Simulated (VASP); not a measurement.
A run of VASP 6.6.1:

The input POSCAR:

```
GaAs
1.0
    0.0000000000      2.8296476632      2.8296476632
    2.8296476632      0.0000000000      2.8296476632
    2.8296476632      2.8296476632      0.0000000000
Ga As
1 1
Direct
    0.0000000000      0.0000000000      0.0000000000
    0.2500000000      0.2500000000      0.2500000000
```

File INCAR.step1:

```
SYSTEM = GaAs
PREC = Accurate ; ENCUT = 550
ISMEAR = 0 ; SIGMA = 0.02
LREAL = .False. ; LASPH = .True.
NELM = 120 ; NBANDS = 16
GGA = PE ; ALGO = Normal
EDIFF = 1E-5 ; LWAVE = .True.
LCHARG = .False. ; GGA_COMPAT = .False.
```

Contents of INCAR.step2:

```
SYSTEM = GaAs
PREC = Accurate ; ENCUT = 550
EDIFF = 1E-6 ; ISMEAR = 0
SIGMA = 0.02 ; LREAL = .False.
LASPH = .True. ; NELM = 120
ALGO = Normal ; ISIF = 2
LWAVE = .False. ; LCHARG = .True.
METAGGA = R2SCAN ; LMIXTAU = .True.
LELF = .True. ; LVHAR = .True.
NBANDS = 16 ; ISTART = 1
GGA_COMPAT = .False.
```

The input KPOINTS:

```
Automatic mesh
0
Gamma
  12 12 12
  0 0 0
```

Potentials or basis: VASP PAW PBE potentials, release 64 (Ga_d, As).

Command:

```sh
$ cat potpaw_PBE.64/Ga_d/POTCAR potpaw_PBE.64/As/POTCAR > POTCAR
$ cp INCAR.step1 INCAR
$ mpirun -np 1 vasp_std > vasp.out
$ cp INCAR.step2 INCAR
$ mpirun -np 1 vasp_std > vasp.out
```

Hardware: 1 thread of Intel(R) Xeon(R) Processor (Emerald Rapids), on a shared host.

Question: How long does it take, and how much memory?

Answer: Wall time 2.1 min on 1 thread of Intel(R) Xeon(R) Processor (Emerald Rapids), with other jobs on the host, peak memory 0.22 GiB. Counts: k points 72.
